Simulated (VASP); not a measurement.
# GaGe3: single point with LDA

The system is GaGe3.

```
Ga Ge
1.0
     4.27847    0.00000    0.00000
     0.00000    4.27847    0.00000
     0.00000    0.00000    4.27847
Ga Ge
1 3
Direct
  0.00000 0.00000 0.00000
  0.00000 0.50000 0.50000
  0.50000 0.00000 0.50000
  0.50000 0.50000 0.00000
```

* Program: VASP 6.6.1
* Task: single point
* Functional: LDA
* Potentials or basis: VASP PAW LDA potentials, release 64 (Ga_d, Ge_d)
* Cutoff: 500 eV
* k mesh: 5 × 5 × 5
* Occupations: methfessel-paxton, width 0.1 eV
* Spin: non-collinear spin, zero start, spin-orbit coupling
* Starting moments: [[0.0, 0.0, 0.0], [0.0, 0.0, 0.0], [0.0, 0.0, 0.0], [0.0, 0.0, 0.0]] μB
* Dipole correction: no
* Further INCAR settings: ALGO = Normal; EDIFF = 1e-06; NBANDS = 69

The pressure is -5.8 GPa and the net moment is 0.00 μB per cell. The valence electrons inside the program's atomic spheres are Ga 11.54; Ge 12.17.

Moments on the atoms (μB; x, y, z):
```
Ga  0.00 0.00 0.00
Ge  0.00 0.00 0.00
Ge  0.00 0.00 0.00
Ge  0.00 0.00 0.00
```

Wall time 66 s on 1 thread of Intel(R) Xeon(R) Processor (Emerald Rapids) (shared host), peak memory 0.29 GiB.

Caveat: the cell stands under tension.
